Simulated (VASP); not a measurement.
# AlCo (CsCl type) (Pm-3m) in VASP: single point with PBE

Aim: the single point of AlCo (CsCl type) with PBE.

All numbers are computed with VASP 6.6.1; they aren't measurements. Logs are shortened: lines on timing, memory, paths and dates and some standing lists are left out, and cuts for length are marked.

### 1 The cell of the first run

The structure is cubic, space group Pm-3m (No. 221). The conventional cell has a = 2.853 Å, b = 2.853 Å, c = 2.853 Å, α = 90.00°, β = 90.00°, γ = 90.00°. Within 3.3 Å of Co (site symmetry m-3m) lie 8 Al at 2.47 Å and 6 Co at 2.85 Å. Al (site symmetry m-3m) has 8 Co at 2.47 Å and 6 Al at 2.85 Å within 3.3 Å.

### 2 Single point, PBE

INCAR reads:

```
PREC = Accurate
ENCUT = 600
EDIFF = 1E-6
ISMEAR = -1
SIGMA = 0.1
LREAL = F
LASPH = T
NELM = 120
ALGO = Normal
ISIF = 2
LWAVE = F
LCHARG = F
GGA = PE
NBANDS = 13
GGA_COMPAT = F
```

KPOINTS reads:

```
regular mesh
0
Gamma
  16 16 16
```

POSCAR reads:

```
AlCo
1.0
    2.8528193273      0.0000000000      0.0000000000
    0.0000000000      2.8528193273      0.0000000000
    0.0000000000      0.0000000000      2.8528193273
Co Al
1 1
Direct
    0.0000000000      0.0000000000      0.0000000000
    0.5000000000      0.5000000000      0.5000000000
```

Potentials or basis: VASP PAW PBE potentials, release 64 (Co, Al).

Command:

```bash
$ cat potpaw_PBE.64/Co/POTCAR potpaw_PBE.64/Al/POTCAR > POTCAR
$ mpirun -np 1 vasp_std > vasp.out
```

OUTCAR:

```text
PREC = Accurate
   ENCUT = 600
   EDIFF = 1E-6
   ISMEAR = -1
   LREAL = F
   LASPH = T
   NELM = 120
   ISIF = 2
   GGA = PE

 ion  position               nearest neighbor table
   1  0.000  0.000  0.000-   2 2.47   2 2.47   2 2.47   2 2.47   2 2.47   2 2.47   2 2.47   2 2.47

   2  0.500  0.500  0.500-   1 2.47   1 2.47   1 2.47   1 2.47   1 2.47   1 2.47   1 2.47   1 2.47

  LATTYP: Found a simple cubic cell.
 ALAT       =     2.8528193273

  Lattice vectors:

 A1 = (   2.8528193273,   0.0000000000,   0.0000000000)
 A2 = (   0.0000000000,   2.8528193273,   0.0000000000)
 A3 = (   0.0000000000,   0.0000000000,   2.8528193273)

Analysis of symmetry for initial positions (statically):
=====================================================================
 Subroutine PRICEL returns:
 Original cell was already a primitive cell.

 Routine SETGRP: Setting up the symmetry group for a
 simple cubic supercell.

 Subroutine GETGRP returns: Found 48 space group operations
 (whereof 48 operations were pure point group operations)
 out of a pool of 48 trial point group operations.

The static configuration has the point symmetry O_h .

Analysis of symmetry for dynamics (positions and initial velocities):
=====================================================================
 Subroutine PRICEL returns:
 Original cell was already a primitive cell.

 Routine SETGRP: Setting up the symmetry group for a
 simple cubic supercell.

 Subroutine GETGRP returns: Found 48 space group operations
 (whereof 48 operations were pure point group operations)
 out of a pool of 48 trial point group operations.

The dynamic configuration has the point symmetry O_h .

 Subroutine INISYM returns: Found 48 space group operations
 (whereof 48 operations are pure point group operations),
 and found     1 'primitive' translations

----------------------------------------------------------------------------------------

                                     Primitive cell

  volume of cell :      23.2179

  direct lattice vectors                    reciprocal lattice vectors
     2.852819327  0.000000000  0.000000000     0.350530435  0.000000000  0.000000000
     0.000000000  2.852819327  0.000000000     0.000000000  0.350530435  0.000000000
     0.000000000  0.000000000  2.852819327     0.000000000  0.000000000  0.350530435

  length of vectors
     2.852819327  2.852819327  2.852819327     0.350530435  0.350530435  0.350530435

  position of ions in fractional coordinates (direct lattice)
     0.000000000  0.000000000  0.000000000
     0.500000000  0.500000000  0.500000000

  ion indices of the primitive-cell ions
   primitive index   ion index
                 1           1
                 2           2

----------------------------------------------------------------------------------------

 KPOINTS: regular mesh

Automatic generation of k-mesh.
 Grid dimensions read from file:
 generate k-points for:   16   16   16

 Generating k-lattice:

  Cartesian coordinates                     Fractional coordinates (reciprocal lattice)
     0.021908152  0.000000000  0.000000000     0.062500000  0.000000000  0.000000000
     0.000000000  0.021908152  0.000000000     0.000000000  0.062500000  0.000000000
     0.000000000  0.000000000  0.021908152     0.000000000  0.000000000  0.062500000

  Length of vectors
     0.021908152  0.021908152  0.021908152

  Shift w.r.t. Gamma in fractional coordinates (k-lattice)
     0.000000000  0.000000000  0.000000000

 Subroutine IBZKPT returns following result:
 ===========================================

 Found    165 irreducible k-points:

 Following reciprocal coordinates:
            Coordinates               Weight
  0.000000  0.000000  0.000000      1.000000
  0.062500  0.000000  0.000000      6.000000
  0.125000  0.000000  0.000000      6.000000
  0.187500  0.000000  0.000000      6.000000
  0.250000  0.000000  0.000000      6.000000
  0.312500  0.000000  0.000000      6.000000
[... 16 lines left out ...]
  0.437500  0.125000  0.000000     24.000000
  0.500000  0.125000  0.000000     12.000000
 [... further k-points ...]
   k-points           NKPTS =    165   k-points in BZ     NKDIM =    165   number of bands    NBANDS=     13
   number of dos      NEDOS =    301   number of ions     NIONS =      2
   total plane-waves  NPLWV =  13824
   dimension x,y,z NGX =    24 NGY =   24 NGZ =   24
   dimension x,y,z NGXF=    48 NGYF=   48 NGZF=   48
   ions per type =               1   1
   NGX,Y,Z   is equivalent  to a cutoff of  13.99, 13.99, 13.99 a.u.
   NGXF,Y,Z  is equivalent  to a cutoff of  27.97, 27.97, 27.97 a.u.
 SYSTEM =  unknown system
   PREC   = accura    normal or accurate (medium, high low for compatibility)
   ISTART =      0    job   : 0-new  1-cont  2-samecut
   ICHARG =      2    charge: 1-file 2-atom 10-const
   ISPIN  =      1    spin polarized calculation?
   LNONCOLLINEAR =      F non collinear calculations
   LSORBIT =      F    spin-orbit coupling
   LASPH  =      T    aspherical Exc in radial PAW
   ENCUT  =  600.0 eV  44.10 Ry    6.64 a.u.   5.70  5.70  5.70*2*pi/ulx,y,z
   NELM   =    120;   NELMIN=  2; NELMDL= -5     # of ELM steps
   EDIFF  = 0.1E-05   stopping-criterion for ELM
   LREAL  =      F    real-space projection
   EDIFFG = 0.1E-04   stopping-criterion for IOM
   NSW    =      0    number of steps for IOM
   IBRION =     -1    ionic relax: 0-MD 1-quasi-New 2-CG
   NFREE  =      0    steps in history (QN), initial steepest desc. (CG)
   ISIF   =      2    stress and relaxation
   ISYM   =      2    0-nonsym 1-usesym 2-fastsym
   POTIM  = 0.5000    time-step for ionic-motion
   TEBEG  =    0.0;   TEEND  =   0.0 temperature during run
   PSTRESS=    0.0 pullay stress
   NELECT =      12.0000    total number of electrons
   NUPDOWN=      -1.0000    fix difference up-down
   EMIN   =  10.00;   EMAX   =-10.00  energy-range for DOS
   EFERMI =   0.00;   METHOD = LEGACY
   ISMEAR =    -1;   SIGMA  =   0.10  broadening in eV -4-tet -1-fermi 0-gaus
   EFERMI_NEDOS =   21; number of points for ismear=-14 and -15
   IALGO  =     38    algorithm
   IMIX   =      4    mixing-type and parameters
     AMIX     =   0.40;   BMIX     =  1.00
     AMIX_MAG =   1.60;   BMIX_MAG =  1.00
  volume/ion in A,a.u.               =      11.61        78.34
  Fermi-wavevector in a.u.,A,eV,Ry     =   1.313795  2.482713 23.484440  1.726058
  Thomas-Fermi vector in A             =   2.444093
   LORBIT       =      0    0 simple, 1 ext, 2 COOP (PROOUT), +10 PAW based schemes
   GGA     = PE    functional components
   LHFCALC =     F    Hartree Fock is set to
   AEXX    =    0.0000 exact exchange contribution
   IVDW    =     0    specifies the selected vdW correction
   LEPSILON=     F    determine dielectric tensor
   LRPA    =     F    only Hartree local field effects (RPA)
 non-spin polarized calculation
  energy-cutoff  :      600.00
  volume of cell :       23.22
 maximum number of plane-waves:       804
 NGX is ok and might be reduce to    24

 number of electron      11.9999996 magnetization

 Free energy of the ion-electron system (eV)
  ---------------------------------------------------
  ext. energy  EPLUGINS =         0.00000000
  ---------------------------------------------------
  free energy    TOTEN  =       -12.00268442 eV

  energy without entropy =      -11.97293673  energy(sigma->0) =      -11.98781058

 E-fermi :  10.4897     XC(G=0): -12.2506

 val. band max:       10.4786592284   @ k =   0.5000   0.3750   0.0000
 cond. band min:      10.5011338033   @ k =   0.5000   0.3750   0.0625
 fundamental gap:      0.0224745750
 Fermi energy:        10.4897279317

 k-point     1 :       0.0000    0.0000    0.0000
  band No.  band energies     occupation
      1      -0.5194      2.00000
      2       7.5896      2.00000
      3       7.5896      2.00000
      4       9.6958      1.99929
      5       9.6958      1.99929
      6       9.6958      1.99929
      7      16.4852      0.00000
      8      16.4852      0.00000
      9      16.4852      0.00000
     10      19.2570      0.00000
     11      19.2570      0.00000
     12      25.6303      0.00000
     13      32.1169      0.00000

 k-point     2 :       0.0625    0.0000    0.0000
  band No.  band energies     occupation
      1      -0.4455      2.00000
      2       7.5826      2.00000
      3       7.6102      2.00000
      4       9.6558      1.99952
      5       9.6558      1.99952
      6       9.7000      1.99926
      7      15.7417      0.00000
      8      16.5888      0.00000
      9      16.5888      0.00000
     10      19.2477      0.00000
     11      19.9464      0.00000
     12      25.8699      0.00000
     13      31.2288      0.00000

 k-point     3 :       0.1250    0.0000    0.0000
  band No.  band energies     occupation
      1      -0.2247      2.00000
      2       7.5454      2.00000
      3       7.6694      2.00000
      4       9.5457      1.99984
      5       9.5457      1.99984
      6       9.7119      1.99916
      7      14.4161      0.00000
      8      16.8899      0.00000
      9      16.8899      0.00000
     10      19.2201      0.00000
     11      21.0877      0.00000
     12      26.6205      0.00000
     13      29.7396      0.00000
[... 305 lines left out ...]
 k-point    23 :       0.4375    0.1250    0.0000
  band No.  band energies     occupation
      1       3.1373      2.00000
      2       5.0394      2.00000
      3       8.2055      2.00000
      4       8.7494      2.00000
      5       8.8833      2.00000
      6       9.6760      1.99942
      7      10.7628      0.12237
      8      17.5251      0.00000
      9      19.4226      0.00000
     10      20.8455      0.00000
     11      22.3682      0.00000
     12      23.0833      0.00000
     13      26.4968      0.00000

 k-point    24 :       0.5000    0.1250    0.0000
  band No.  band energies     occupation
      1       3.9239      2.00000
      2       4.2193      2.00000
      3       8.2431      2.00000
      4       8.7197      2.00000
      5       8.8559      2.00000
      6       9.6808      1.99939
      7      10.7001      0.21751
      8      17.8786      0.00000
      9      19.1069      0.00000
     10      21.6042      0.00000
     11      22.2361      0.00000
     12      22.2554      0.00000
     13      26.8253      0.00000

 [... further k-points ...]
[... 5 lines left out ...]
  --------------------------------------------------------------------------------------
  -------------------------------------------------------------------------------------
  Total       -0.0089487     -0.0089487     -0.0089487      0.0000000      0.0000000      0.0000000
  in kB       -0.6175140     -0.6175140     -0.6175140      0.0000000      0.0000000      0.0000000
  external PRESSURE =      -0.6175140 kB  Pullay stress =       0.0000000 kB

 VOLUME and BASIS-vectors are now :
 -----------------------------------------------------------------------------
  energy-cutoff  :      600.00
  volume of cell :       23.22
      direct lattice vectors                 reciprocal lattice vectors
     2.852819327  0.000000000  0.000000000     0.350530435  0.000000000  0.000000000
     0.000000000  2.852819327  0.000000000     0.000000000  0.350530435  0.000000000
     0.000000000  0.000000000  2.852819327     0.000000000  0.000000000  0.350530435

 POSITION                                       TOTAL-FORCE (eV/Angst)
 -----------------------------------------------------------------------------------
      0.00000      0.00000      0.00000         0.000000      0.000000      0.000000
      1.42641      1.42641      1.42641         0.000000      0.000000      0.000000
 -----------------------------------------------------------------------------------
    total drift:                                0.000000      0.000000      0.000000

  FREE ENERGIE OF THE ION-ELECTRON SYSTEM (eV)
  ---------------------------------------------------
  free  energy   TOTEN  =       -12.0026844249 eV

  energy  without entropy=      -11.9729367262  energy(sigma->0) =      -11.98781058
```

Wall time 50 s (1 thread of Intel Xeon 8481C, shared host); peak memory 0.19 GiB.

Results:

```yaml
Free_energy: -12.0027 eV
Pressure: -0.1 GPa
Band_gap_on_the_k_mesh: zero (bands 6 and 7 overlap by 2.63 eV)
```

Levels at points of the mesh, in eV from the Fermi level:
```csv
k point,band 3,band 4,band 5,band 6,band 7,band 8,band 9,band 10
"(0.00, 0.00, 0.00)",-2.90,-0.79,-0.79,-0.79,6.00,6.00,6.00,8.77
"(0.50, 0.00, 0.00)",-2.31,-1.66,-1.66,-0.68,0.22,8.44,10.64,10.64
"(0.50, 0.50, 0.00)",-2.63,-2.63,-1.45,-1.45,-0.19,2.46,3.48,12.76
"(0.50, 0.50, 0.50)",-3.88,-0.16,-0.16,2.43,2.43,2.43,4.13,5.35
```

Caveat: the run has no spin polarisation. Spin polarisation is off, so any magnetic state and its effect on volume and gap are missing.

The gap in the log of VASP goes by the Fermi energy; the results here count the filled bands.